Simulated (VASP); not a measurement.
Al26N27 (a cell with a defect): electric field gradients with PBE

System: Al26N27 (a cell with a defect).

```xyz
53
Lattice="0.0000 5.9070 5.9070 5.9070 0.0000 5.9070 5.9070 5.9070 0.0000" Properties=species:S:1:pos:R:3 pbc="T T T"
Al    1.9690    1.9690    0.0000
Al    3.9380    3.9380    0.0000
Al    1.9690    0.0000    1.9690
Al    3.9380    1.9690    1.9690
Al    5.9070    3.9380    1.9690
Al    3.9380    0.0000    3.9380
Al    5.9070    1.9690    3.9380
Al    7.8760    3.9380    3.9380
Al    0.0000    1.9690    1.9690
Al    1.9690    3.9380    1.9690
Al    3.9380    5.9070    1.9690
Al    1.9690    1.9690    3.9380
Al    3.9380    3.9380    3.9380
Al    5.9070    5.9070    3.9380
Al    3.9380    1.9690    5.9070
Al    5.9070    3.9380    5.9070
Al    7.8760    5.9070    5.9070
Al    0.0000    3.9380    3.9380
Al    1.9690    5.9070    3.9380
Al    3.9380    7.8760    3.9380
Al    1.9690    3.9380    5.9070
Al    3.9380    5.9070    5.9070
Al    5.9070    7.8760    5.9070
Al    3.9380    3.9380    7.8760
Al    5.9070    5.9070    7.8760
Al    7.8760    7.8760    7.8760
N     1.9690    1.9690    1.9690
N     3.9380    3.9380    1.9690
N     5.9070    5.9070    1.9690
N     3.9380    1.9690    3.9380
N     5.9070    3.9380    3.9380
N     7.8760    5.9070    3.9380
N     5.9070    1.9690    5.9070
N     7.8760    3.9380    5.9070
N     9.8450    5.9070    5.9070
N     1.9690    3.9380    3.9380
N     3.9380    5.9070    3.9380
N     5.9070    7.8760    3.9380
N     3.9380    3.9380    5.9070
N     5.9070    5.9070    5.9070
N     7.8760    7.8760    5.9070
N     5.9070    3.9380    7.8760
N     7.8760    5.9070    7.8760
N     9.8450    7.8760    7.8760
N     1.9690    5.9070    5.9070
N     3.9380    7.8760    5.9070
N     5.9070    9.8450    5.9070
N     3.9380    5.9070    7.8760
N     5.9070    7.8760    7.8760
N     7.8760    9.8450    7.8760
N     5.9070    5.9070    9.8450
N     7.8760    7.8760    9.8450
N     9.8450    9.8450    9.8450
```

This cell differs from its parent crystal: atoms taken out.

```yaml
Program: VASP 6.6.1
Task: electric field gradients
Functional: PBE
Potentials_or_basis: VASP PAW PBE potentials, release 64 (Al, N)
Cutoff: 520 eV
k_mesh: 3 × 3 × 3
Occupations: fermi-dirac, width 0.01 eV
Spin: no spin polarisation
Dipole_correction: no
Charge: -3
Further_INCAR_settings: LREAL = Auto; ALGO = Normal; EDIFF = 1e-08; NBANDS = 138; NELECT = 216.0
```

```json
{
 "Largest force": "2.988 eV/Å",
 "Largest electric field gradient by atom": "Al +7.3, -0.3, -15.7 (each value once); N -7.1, -20.3, -10.8, -0.0 (each value once) V/Å²"
}
```

Forces on the atoms (eV/Å):
```
Al  -2.113 -2.113  0.000
Al   2.113  2.113  0.000
Al  -2.113  0.000 -2.113
Al  -0.114  0.114  0.114
Al   0.000  2.113 -2.113
Al   2.113  0.000  2.113
Al   0.000 -2.113  2.113
Al   0.114 -0.114 -0.114
Al   0.000 -2.113 -2.113
Al   0.114 -0.114  0.114
Al   2.113  0.000 -2.113
Al   0.114  0.114 -0.114
Al  -0.114 -0.114 -0.114
Al   0.000  0.000 -1.665
Al   2.113 -2.113  0.000
Al   0.000 -1.665  0.000
Al   1.665  0.000  0.000
Al   0.000  2.113  2.113
Al  -2.113  0.000  2.113
Al  -0.114  0.114 -0.114
Al  -2.113  2.113  0.000
Al  -1.665  0.000  0.000
Al   0.000  1.665  0.000
Al  -0.114 -0.114  0.114
Al   0.000  0.000  1.665
Al   0.114  0.114  0.114
N    0.557  0.557  0.557
N   -0.557 -0.557  0.557
N    0.000  0.000  2.844
N   -0.557  0.557 -0.557
N    0.000  0.029  0.029
N   -0.029  0.000  0.029
N    0.000  2.844  0.000
N   -0.029  0.029  0.000
N   -2.844  0.000  0.000
N    0.557 -0.557 -0.557
N    0.029  0.000  0.029
N    0.000 -0.029  0.029
N    0.029  0.029  0.000
N    0.000  0.000  0.000
N   -0.029 -0.029  0.000
N    0.000  0.029 -0.029
N   -0.029  0.000 -0.029
N   -0.557  0.557  0.557
N    2.844  0.000  0.000
N    0.029 -0.029  0.000
N    0.000 -2.844  0.000
N    0.029  0.000 -0.029
N    0.000 -0.029 -0.029
N    0.557 -0.557  0.557
N    0.000  0.000 -2.844
N    0.557  0.557 -0.557
N   -0.557 -0.557 -0.557
```

Levels at points of the mesh, in eV from the Fermi level:
```csv
k point,band 105,band 106,band 107,band 108,band 109,band 110,band 111,band 112
"(0.00, 0.00, 0.00)",-0.33,-0.33,-0.28,-0.28,4.67,4.73,4.73,4.89
```

Electric field gradients, principal values (V/Å²):
| atom | least | middle | greatest (by size) |
| --- | --- | --- | --- |
| 1 Al | -2.890 | -4.456 | 7.346 |
| 2 Al | -2.890 | -4.456 | 7.346 |
| 3 Al | -2.890 | -4.456 | 7.346 |
| 4 Al | 0.165 | 0.165 | -0.330 |
| 5 Al | -2.890 | -4.456 | 7.346 |
| 6 Al | -2.890 | -4.456 | 7.346 |
| 7 Al | -2.890 | -4.456 | 7.346 |
| 8 Al | 0.165 | 0.165 | -0.330 |
| 9 Al | -2.890 | -4.456 | 7.346 |
| 10 Al | 0.165 | 0.165 | -0.330 |
| 11 Al | -2.890 | -4.456 | 7.346 |
| 12 Al | 0.165 | 0.165 | -0.330 |
| 13 Al | 0.165 | 0.165 | -0.330 |
| 14 Al | 7.870 | 7.870 | -15.741 |
| 15 Al | -2.890 | -4.456 | 7.346 |
| 16 Al | 7.870 | 7.870 | -15.741 |
| 17 Al | 7.870 | 7.870 | -15.741 |
| 18 Al | -2.890 | -4.456 | 7.346 |
| 19 Al | -2.890 | -4.456 | 7.346 |
| 20 Al | 0.165 | 0.165 | -0.330 |
| 21 Al | -2.890 | -4.456 | 7.346 |
| 22 Al | 7.870 | 7.870 | -15.741 |
| 23 Al | 7.870 | 7.870 | -15.741 |
| 24 Al | 0.165 | 0.165 | -0.330 |
| 25 Al | 7.870 | 7.870 | -15.741 |
| 26 Al | 0.165 | 0.165 | -0.330 |
| 27 N | 3.560 | 3.560 | -7.119 |
| 28 N | 3.560 | 3.560 | -7.120 |
| 29 N | 10.175 | 10.175 | -20.349 |
| 30 N | 3.560 | 3.560 | -7.120 |
| 31 N | 5.045 | 5.788 | -10.833 |
| 32 N | 5.045 | 5.787 | -10.832 |
| 33 N | 10.175 | 10.175 | -20.349 |
| 34 N | 5.045 | 5.787 | -10.832 |
| 35 N | 10.175 | 10.175 | -20.349 |
| 36 N | 3.560 | 3.560 | -7.120 |
| 37 N | 5.045 | 5.788 | -10.833 |
| 38 N | 5.045 | 5.787 | -10.832 |
| 39 N | 5.045 | 5.788 | -10.833 |
| 40 N | -0.001 | -0.001 | 0.001 |
| 41 N | 5.045 | 5.788 | -10.833 |
| 42 N | 5.045 | 5.787 | -10.832 |
| 43 N | 5.045 | 5.788 | -10.833 |
| 44 N | 3.560 | 3.560 | -7.120 |
| 45 N | 10.175 | 10.175 | -20.349 |
| 46 N | 5.045 | 5.787 | -10.832 |
| 47 N | 10.175 | 10.175 | -20.349 |
| 48 N | 5.045 | 5.787 | -10.832 |
| 49 N | 5.045 | 5.788 | -10.833 |
| 50 N | 3.560 | 3.560 | -7.120 |
| 51 N | 10.175 | 10.175 | -20.349 |
| 52 N | 3.560 | 3.560 | -7.120 |
| 53 N | 3.560 | 3.560 | -7.119 |

Run time: 14 min on 1 thread of Intel(R) Xeon(R) Platinum 8559C (Emerald Rapids), on a shared host, peak memory 0.6 GiB.

Caveat: the cell carries a net charge on a neutralising background, which shifts energy and pressure; the cell differs from its parent crystal (atoms taken out); the cell is charged against a uniform background, so pressure and absolute levels hang on convention; without QUAD_EFG the Cq values of the log hold for a quadrupole moment of 1 mb, not for the nuclei.
